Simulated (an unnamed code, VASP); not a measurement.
## KIr4 in VASP and in the unnamed code

INCAR

```
SYSTEM = KIr4
PREC = Accurate
ENCUT = 520
EDIFF = 1E-6
ISMEAR = 0
SIGMA = 0.2
LREAL = .False.
LASPH = .True.
NELM = 60
ALGO = Fast
ISIF = 2
LWAVE = .False.
LCHARG = .False.
GGA = PE
NBANDS = 56
```

KPOINTS

```
Automatic mesh
0
Gamma
  4 4 4
  0 0 0
```

POSCAR

```
KIr4
1.0
   -5.4246841492      0.0000000000      0.0000000000
   -1.3561710373     -4.0440440301      4.1433912877
   -1.3561710373      4.0440440301      4.1433912877
K Ir
2 8
Direct
    1.0000000000      0.0000000000      0.0000000000
    0.5000000000      0.0000000000      1.0000000000
    0.6741232448      0.4967816791      0.8067253418
    0.1741232448      0.4967816791      0.8067253418
    0.8258767552      0.1932746582      0.5032183209
    0.3258767552      0.1932746582      0.5032183209
    0.8258767552      0.5032183209      0.1932746582
    0.3258767552      0.5032183209      0.1932746582
    0.6741232448      0.8067253418      0.4967816791
    0.1741232448      0.8067253418      0.4967816791
```

Input for the unnamed code:

```yaml
crystal:
  lattice:
    - [-5.4246841492, 0.0, 0.0]
    - [-1.3561710373, -4.0440440301, 4.1433912877]
    - [-1.3561710373, 4.0440440301, 4.1433912877]
  atoms:
    - { symbol: K, position: [1.0, 0.0, 0.0] }
    - { symbol: K, position: [0.5, 0.0, 1.0] }
    - { symbol: Ir, position: [0.6741232448, 0.4967816791, 0.8067253418] }
    - { symbol: Ir, position: [0.1741232448, 0.4967816791, 0.8067253418] }
    - { symbol: Ir, position: [0.8258767552, 0.1932746582, 0.5032183209] }
    - { symbol: Ir, position: [0.3258767552, 0.1932746582, 0.5032183209] }
    - { symbol: Ir, position: [0.8258767552, 0.5032183209, 0.1932746582] }
    - { symbol: Ir, position: [0.3258767552, 0.5032183209, 0.1932746582] }
    - { symbol: Ir, position: [0.6741232448, 0.8067253418, 0.4967816791] }
    - { symbol: Ir, position: [0.1741232448, 0.8067253418, 0.4967816791] }
basis:
  ecutwfc: 420
kpoints:
  mp_grid: { grid: [4, 4, 4] }
hamiltonian:
  xc: pbe
scf:
  occupations: { method: gaussian, width: 0.2 }
  lower_state_search: "off"
output:
  forces: true
  stress: true
  eigenvalues: true
```

Alike in both runs: task single point; functional PBE; k mesh 4 × 4 × 4; occupations gaussian, width 0.2 eV; no spin polarisation.

|  | VASP | unnamed code |
| --- | --- | --- |
| version | VASP 6.6.1 | unnamed code |
| potentials or method | VASP PAW PBE potentials, release 64 (K_sv, Ir) | scalar-relativistic, plane waves, PAW |
| plane-wave cutoff (eV) | 520 | 420 |
| valence electrons in the cell | 90 | 154 |

VASP gave:

| Quantity | Value |
| --- | --- |
| gap on the k mesh at the Fermi level (eV) | none |
| pressure (GPa) | 0.5 |
| traceless stress, the component that is largest in VASP (GPa) | -0.59 |
| rms of the force components (eV/Å) | 0.026 |

Which values does the unnamed code return?

gap on the k mesh at the Fermi level (eV): none; pressure (GPa): 0.3; traceless stress, the component that is largest in VASP (GPa): -0.60; rms of the force components (eV/Å): 0.033.

Atom by atom the forces differ by 0.008 eV/Å (rms over components). A gap of «none» marks a metal or a gap that the smearing closes. With one functional, cell and mesh, what is left measures potentials, basis and numerics. VASP's potentials hold 90 valence electrons a cell and the unnamed code's 154, so a difference there can come from the potentials and not from the codes.

Neither program's run includes spin-orbit coupling.

Time and hardware:

|  | VASP | unnamed code |
| --- | --- | --- |
| wall time | not given | 28 s |
| run on | 1 core | 1 thread |
| processor | AMD EPYC 9R45 (Zen 5) | Arm Neoverse V1 |
| launch command | `mpirun -np 1 vasp_std > vasp.out` | `dft run input.yaml --threads 1 --pin off --max-ram 2560MiB --backend cpu --events-out ev --progress --plain --runs-dir out` |

Each time is that of a single run on a host shared with other jobs, which can slow it. A run may also have computed things that aren't shown. The unnamed code was a development build.
